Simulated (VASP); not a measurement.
# ZrN in VASP: a series of runs

ZrN is run at these levels: PBE; tasks: single point, relaxation of the atoms.

Program: VASP 6.6.1. These are calculated values, not measurements. Logs are shortened: lines on timing, memory, paths and dates and some standing lists are left out, and cuts for length are marked.

### 1 The cell of the first run

The cell holds a slab with vacuum, 8 atoms: a = 3.224 Å, b = 3.224 Å, c = 20.840 Å, α = 90.00°, β = 90.00°, γ = 90.00°.

### 2 Single point, PBE

File INCAR:

```
SYSTEM = ZrN
ALGO = Normal ; DIPOL = 0.5 0.5 0.500
EDIFF = 1E-6 ; ENCUT = 520
GGA = PE ; IDIPOL = 3
ISIF = 2 ; ISMEAR = 1
LASPH = .True. ; LCHARG = .False.
LDIPOL = .True. ; LREAL = .False.
LWAVE = .False. ; NBANDS = 44
NELM = 100 ; PREC = Accurate
SIGMA = 0.1
```

File KPOINTS:

```
k-points
0
Gamma
  12 12 1
  0 0 0
```

File POSCAR:

```
ZrN
1.0
    3.2244069000      0.0000000000      0.0000000000
    0.0000000000      3.2244069000      0.0000000000
    0.0000000000      0.0000000000     20.8400000000
Zr N
4 4
Direct
    0.0000000000      0.0000000000      0.3393489143
    0.5000000000      0.5000000000      0.4454356475
    0.0000000000      0.0000000000      0.5545643512
    0.5000000000      0.5000000000      0.6606510867
    0.5000000000      0.5000000000      0.3317034381
    0.0000000000      0.0000000000      0.4436059371
    0.5000000000      0.5000000000      0.5563940632
    0.0000000000      0.0000000000      0.6682965620
```

Potentials or basis: VASP PAW PBE potentials, release 64 (Zr_sv, N).

Launch:

```console
$ cat potpaw_PBE.64/Zr_sv/POTCAR potpaw_PBE.64/N/POTCAR > POTCAR
$ mpirun -np 1 vasp_std > vasp.out
```

OUTCAR:

```text
SYSTEM = ZrN
   EDIFF = 1E-6
   ENCUT = 520
   GGA = PE
   ISIF = 2
   ISMEAR = 1
   LASPH = .True.
   LREAL = .False.
   NELM = 100
   PREC = Accurate

 ion  position               nearest neighbor table
   1  0.000  0.000  0.339-   6 2.17   5 2.29   5 2.29   5 2.29   5 2.29   2 3.18   2 3.18   2 3.18
                             2 3.18
   2  0.500  0.500  0.445-   6 2.28   6 2.28   6 2.28   6 2.28   7 2.31   5 2.37   1 3.18   1 3.18
                             1 3.18   1 3.18   3 3.22   3 3.22   3 3.22   3 3.22
   3  0.000  0.000  0.555-   7 2.28   7 2.28   7 2.28   7 2.28   6 2.31   8 2.37   4 3.18   4 3.18
                             4 3.18   4 3.18   2 3.22   2 3.22   2 3.22   2 3.22
   4  0.500  0.500  0.661-   7 2.17   8 2.29   8 2.29   8 2.29   8 2.29   3 3.18   3 3.18   3 3.18
                             3 3.18
   5  0.500  0.500  0.332-   1 2.29   1 2.29   1 2.29   1 2.29   2 2.37
   6  0.000  0.000  0.444-   1 2.17   2 2.28   2 2.28   2 2.28   2 2.28   3 2.31
   7  0.500  0.500  0.556-   4 2.17   3 2.28   3 2.28   3 2.28   3 2.28   2 2.31
   8  0.000  0.000  0.668-   4 2.29   4 2.29   4 2.29   4 2.29   3 2.37

  LATTYP: Found a simple tetragonal cell.
 ALAT       =     3.2244069000
 C/A-ratio  =     6.4632041322

  Lattice vectors:

 A1 = (   3.2244069000,   0.0000000000,   0.0000000000)
 A2 = (   0.0000000000,   3.2244069000,   0.0000000000)
 A3 = (   0.0000000000,   0.0000000000,  20.8400000000)

Analysis of symmetry for initial positions (statically):
=====================================================================
 Subroutine PRICEL returns:
 Original cell was already a primitive cell.

 Routine SETGRP: Setting up the symmetry group for a
 simple tetragonal supercell.

 Subroutine GETGRP returns: Found 16 space group operations
 (whereof  8 operations were pure point group operations)
 out of a pool of 16 trial point group operations.

The static configuration has the point symmetry C_4v.
 The point group associated with its full space group is D_4h.

Analysis of symmetry for dynamics (positions and initial velocities):
=====================================================================
 Subroutine PRICEL returns:
 Original cell was already a primitive cell.

 Routine SETGRP: Setting up the symmetry group for a
 simple tetragonal supercell.

 Subroutine GETGRP returns: Found 16 space group operations
 (whereof  8 operations were pure point group operations)
 out of a pool of 16 trial point group operations.

The dynamic configuration has the point symmetry C_4v.
 The point group associated with its full space group is D_4h.

 Subroutine INISYM returns: Found 16 space group operations
 (whereof  8 operations are pure point group operations),
 and found     1 'primitive' translations

----------------------------------------------------------------------------------------

                                     Primitive cell

  volume of cell :     216.6693

  direct lattice vectors                    reciprocal lattice vectors
     3.224406900  0.000000000  0.000000000     0.310134555  0.000000000  0.000000000
     0.000000000  3.224406900  0.000000000     0.000000000  0.310134555  0.000000000
     0.000000000  0.000000000 20.840000000     0.000000000  0.000000000  0.047984645

  length of vectors
     3.224406900  3.224406900 20.840000000     0.310134555  0.310134555  0.047984645

  position of ions in fractional coordinates (direct lattice)
     0.000000000  0.000000000  0.339348914
     0.500000000  0.500000000  0.445435647
     0.000000000  0.000000000  0.554564351
     0.500000000  0.500000000  0.660651087
     0.500000000  0.500000000  0.331703438
     0.000000000  0.000000000  0.443605937
     0.500000000  0.500000000  0.556394063
     0.000000000  0.000000000  0.668296562

  ion indices of the primitive-cell ions
   primitive index   ion index
                 1           1
                 2           2
                 3           3
                 4           4
                 5           5
                 6           6
                 7           7
                 8           8

----------------------------------------------------------------------------------------

 KPOINTS: k-points

Automatic generation of k-mesh.
 Grid dimensions read from file:
 generate k-points for:   12   12    1

 Generating k-lattice:

  Cartesian coordinates                     Fractional coordinates (reciprocal lattice)
     0.025844546  0.000000000  0.000000000     0.083333333  0.000000000  0.000000000
     0.000000000  0.025844546  0.000000000     0.000000000  0.083333333  0.000000000
     0.000000000  0.000000000  0.047984645     0.000000000  0.000000000  1.000000000

  Length of vectors
     0.025844546  0.025844546  0.047984645

  Shift w.r.t. Gamma in fractional coordinates (k-lattice)
     0.000000000  0.000000000  0.000000000

 Subroutine IBZKPT returns following result:
 ===========================================

 Found     28 irreducible k-points:

 Following reciprocal coordinates:
            Coordinates               Weight
  0.000000  0.000000  0.000000      1.000000
  0.083333  0.000000  0.000000      4.000000
  0.166667  0.000000  0.000000      4.000000
  0.250000  0.000000  0.000000      4.000000
  0.333333  0.000000  0.000000      4.000000
  0.416667  0.000000  0.000000      4.000000
[... 16 lines left out ...]
  0.333333  0.333333  0.000000      4.000000
  0.416667  0.333333  0.000000      8.000000
 [... further k-points ...]
   k-points           NKPTS =     28   k-points in BZ     NKDIM =     28   number of bands    NBANDS=     44
   number of dos      NEDOS =    301   number of ions     NIONS =      8
   total plane-waves  NPLWV =  92160
   dimension x,y,z NGX =    24 NGY =   24 NGZ =  160
   dimension x,y,z NGXF=    48 NGYF=   48 NGZF=  320
   ions per type =               4   4
   NGX,Y,Z   is equivalent  to a cutoff of  12.37, 12.37, 12.76 a.u.
   NGXF,Y,Z  is equivalent  to a cutoff of  24.75, 24.75, 25.53 a.u.
 SYSTEM =  ZrN
   PREC   = accura    normal or accurate (medium, high low for compatibility)
   ISTART =      0    job   : 0-new  1-cont  2-samecut
   ICHARG =      2    charge: 1-file 2-atom 10-const
   ISPIN  =      1    spin polarized calculation?
   LNONCOLLINEAR =      F non collinear calculations
   LSORBIT =      F    spin-orbit coupling
   LASPH  =      T    aspherical Exc in radial PAW
   ENCUT  =  520.0 eV  38.22 Ry    6.18 a.u.   6.00  6.00 38.75*2*pi/ulx,y,z
   NELM   =    100;   NELMIN=  2; NELMDL= -5     # of ELM steps
   EDIFF  = 0.1E-05   stopping-criterion for ELM
   LREAL  =      F    real-space projection
   EDIFFG = 0.1E-04   stopping-criterion for IOM
   NSW    =      0    number of steps for IOM
   IBRION =     -1    ionic relax: 0-MD 1-quasi-New 2-CG
   NFREE  =      0    steps in history (QN), initial steepest desc. (CG)
   ISIF   =      2    stress and relaxation
   ISYM   =      2    0-nonsym 1-usesym 2-fastsym
   POTIM  = 0.5000    time-step for ionic-motion
   TEBEG  =    0.0;   TEEND  =   0.0 temperature during run
   PSTRESS=    0.0 pullay stress
   NELECT =      68.0000    total number of electrons
   NUPDOWN=      -1.0000    fix difference up-down
   EMIN   =  10.00;   EMAX   =-10.00  energy-range for DOS
   EFERMI =   0.00;   METHOD = LEGACY
   ISMEAR =     1;   SIGMA  =   0.10  broadening in eV -4-tet -1-fermi 0-gaus
   EFERMI_NEDOS =   21; number of points for ismear=-14 and -15
   IALGO  =     38    algorithm
   IMIX   =      4    mixing-type and parameters
     AMIX     =   0.40;   BMIX     =  1.00
     AMIX_MAG =   1.60;   BMIX_MAG =  1.00
  volume/ion in A,a.u.               =      27.08       182.77
  Fermi-wavevector in a.u.,A,eV,Ry     =   1.112531  2.102378 16.840265  1.237725
  Thomas-Fermi vector in A             =   2.249106
   LORBIT       =      0    0 simple, 1 ext, 2 COOP (PROOUT), +10 PAW based schemes
   GGA     = PE    functional components
   LHFCALC =     F    Hartree Fock is set to
   AEXX    =    0.0000 exact exchange contribution
   IVDW    =     0    specifies the selected vdW correction
   LEPSILON=     F    determine dielectric tensor
   LRPA    =     F    only Hartree local field effects (RPA)
 non-spin polarized calculation
 Methfessel and Paxton  Order N= 1 SIGMA  =   0.10
  energy-cutoff  :      520.00
  volume of cell :      216.67
 maximum number of plane-waves:      5900
 NGX is ok and might be reduce to    24
   NGX = 11   NGY = 11   NGZ = 77

 dipolmoment           0.000000      0.000000     -0.000000 electrons x Angstroem

 number of electron      67.9999995 magnetization

 dipolmoment           0.000000      0.000000      0.000001 electrons x Angstroem

 Free energy of the ion-electron system (eV)
  ---------------------------------------------------
  ext. energy  EPLUGINS =         0.00000000
  ---------------------------------------------------
  free energy    TOTEN  =       -79.64573695 eV

  energy without entropy =      -79.64474699  energy(sigma->0) =      -79.64540696

 E-fermi :   4.1520     XC(G=0):  -6.3624

 val. band max:        4.1428366702   @ k =   0.1667   0.0000   0.0000
 cond. band min:       4.1572512324   @ k =   0.0000   0.0000   0.0000
 fundamental gap:      0.0144145623
 Fermi energy:         4.1520493610

 k-point     1 :       0.0000    0.0000    0.0000
  band No.  band energies     occupation
      1     -45.5169      2.00000
      2     -45.5107      2.00000
      3     -45.3101      2.00000
      4     -45.2151      2.00000
      5     -24.0091      2.00000
      6     -23.9340      2.00000
[... 36 lines left out ...]
     43       5.8715     -0.00000
     44       6.0862     -0.00000
[... 1040 lines left out ...]
      4     -45.1852      2.00000
      5     -23.9627      2.00000
      6     -23.9512      2.00000
[... 36 lines left out ...]
     43       7.9478      0.00000
     44       8.1536      0.00000

 [... further k-points ...]

------------------------ aborting loop because EDIFF is reached ----------------------------------------

 vacuum level on the upper side and lower side of the slab       (xc-potential included)        -0.133        -0.133

  FORCE on cell =-STRESS in cart. coord.  units (eV):
  Direction    XX          YY          ZZ          XY          YZ          ZX
  --------------------------------------------------------------------------------------
  -------------------------------------------------------------------------------------
  Total       -1.7486541     -1.7486541      0.0615421      0.0000000      0.0000000      0.0000000
  in kB      -12.9305532    -12.9305532      0.4550780      0.0000000      0.0000000      0.0000000
  external PRESSURE =      -8.4686761 kB  Pullay stress =       0.0000000 kB

 VOLUME and BASIS-vectors are now :
 -----------------------------------------------------------------------------
  energy-cutoff  :      520.00
  volume of cell :      216.67
      direct lattice vectors                 reciprocal lattice vectors
     3.224406900  0.000000000  0.000000000     0.310134555  0.000000000  0.000000000
     0.000000000  3.224406900  0.000000000     0.000000000  0.310134555  0.000000000
     0.000000000  0.000000000 20.840000000     0.000000000  0.000000000  0.047984645

 POSITION                                       TOTAL-FORCE (eV/Angst)
 -----------------------------------------------------------------------------------
      0.00000      0.00000      7.07203        -0.000000     -0.000000     -0.015631
      1.61220      1.61220      9.28288        -0.000000     -0.000000      0.000209
      0.00000      0.00000     11.55712        -0.000000      0.000000     -0.000209
      1.61220      1.61220     13.76797        -0.000000      0.000000      0.015631
      1.61220      1.61220      6.91270        -0.000000     -0.000000     -0.007588
      0.00000      0.00000      9.24475        -0.000000     -0.000000      0.003948
      1.61220      1.61220     11.59525         0.000000      0.000000     -0.003948
      0.00000      0.00000     13.92730        -0.000000     -0.000000      0.007588
 -----------------------------------------------------------------------------------
    total drift:                                0.000000     -0.000000      0.000190

  FREE ENERGIE OF THE ION-ELECTRON SYSTEM (eV)
  ---------------------------------------------------
  free  energy   TOTEN  =       -79.6457369464 eV

  energy  without entropy=      -79.6447469946  energy(sigma->0) =      -79.64540696

 vacuum level on the upper side and lower side of the slab         6.190         6.190
```

Wall time 3 min (1 thread of Intel Xeon 6975P-C (Granite Rapids), shared host); peak memory 0.4 GiB.

Results:

| Quantity | Value |
| --- | --- |
| Free energy | -79.6457 eV |
| Largest force | 0.016 eV/Å |
| Band gap on the k mesh | zero (bands 34 and 35 overlap by 2.70 eV) |

Forces in eV/Å, atoms in the order of the input:
```
Zr   0.000  0.000 -0.016
Zr   0.000  0.000  0.000
Zr   0.000  0.000  0.000
Zr   0.000  0.000  0.016
N    0.000  0.000 -0.008
N    0.000  0.000  0.004
N    0.000  0.000 -0.004
N    0.000  0.000  0.008
```

### 3 Relaxation of the atoms, PBE

File INCAR:

```
ALGO = Normal
DIPOL = 0.5 0.5 0.500
EDIFF = 1E-7
EDIFFG = -0.01
ENCUT = 520
GGA = PE
IBRION = 2
IDIPOL = 3
ISIF = 2
ISMEAR = 1
LASPH = True
LCHARG = False
LDIPOL = True
LREAL = False
LWAVE = False
NELM = 100
NSW = 80
PREC = Accurate
SIGMA = 0.1
```

File KPOINTS:

```
k-points
0
Gamma
  12 12 1
```

File POSCAR:

```
ZrN
1.0
    3.2244069000      0.0000000000      0.0000000000
    0.0000000000      3.2244069000      0.0000000000
    0.0000000000      0.0000000000     20.8400000000
Zr N
4 4
Direct
    0.0000000000      0.0000000000      0.3358925144
    0.5000000000      0.5000000000      0.4452975048
    0.0000000000      0.0000000000      0.5547024952
    0.5000000000      0.5000000000      0.6641074856
    0.5000000000      0.5000000000      0.3358925144
    0.0000000000      0.0000000000      0.4452975048
    0.5000000000      0.5000000000      0.5547024952
    0.0000000000      0.0000000000      0.6641074856
```

Potentials or basis: VASP PAW PBE potentials, release 64 (Zr_sv, N).

Launch:

```console
$ cat potpaw_PBE.64/Zr_sv/POTCAR potpaw_PBE.64/N/POTCAR > POTCAR
$ mpirun -np 1 vasp_std > vasp.out
```

It took 17 min on 1 thread of Intel Xeon 6975P-C (Granite Rapids), shared host; peak memory 0.42 GiB.

The run converged. Its results:

| Property | Result |
| --- | --- |
| Free energy | -79.6458 eV |
| Energy gained by relaxing | 28.0 meV/atom |
| Ionic steps | 12 |
| Band gap on the k mesh | zero (bands 34 and 35 overlap by 2.70 eV) |

The path:
```
step  energy change (eV)  largest force (eV/Å)  pressure (GPa)
   1              0.0000                1.3418           -1.22
   2             -0.2065                0.3598           -0.60
   3             -0.2124                0.2424           -0.44
   4             -0.2214                0.1120           -0.60
   5             -0.2226                0.0856           -0.67
   6             -0.2235                0.0446           -0.73
   7             -0.2239                0.0315           -0.79
   8             -0.2240                0.0207           -0.84
   9             -0.2241                0.0243           -0.91
  10             -0.2241                0.0208           -0.89
  11             -0.2241                0.0123           -0.90
  12             -0.2241                0.0014           -0.90
```

Final structure:
```
CELL_PARAMETERS angstrom
3.22441 0.00000 0.00000
0.00000 3.22441 0.00000
0.00000 0.00000 20.84000
ATOMIC_POSITIONS crystal
Zr 0.00000 0.00000 0.33925
Zr 0.50000 0.50000 0.44540
Zr 0.00000 0.00000 0.55460
Zr 0.50000 0.50000 0.66075
N 0.50000 0.50000 0.33160
N 0.00000 0.00000 0.44358
N 0.50000 0.50000 0.55642
N 0.00000 0.00000 0.66840
```

Levels at points of the mesh, in eV from the Fermi level:
```tsv
k point	band 30	band 31	band 32	band 33	band 34	band 35	band 36	band 37	band 38	band 39
(0.00, 0.00, 0.00)	-2.64	-2.44	-2.44	-2.37	-2.37	-1.52	-0.67	0.01	0.01	0.14
(0.50, 0.00, 0.00)	-4.97	-4.48	-4.48	1.09	1.09	2.05	2.05	2.36	2.36	2.71
(0.50, 0.50, 0.00)	-3.39	-3.03	-3.03	-2.77	-2.77	-0.47	-0.47	1.88	1.88	2.94
```
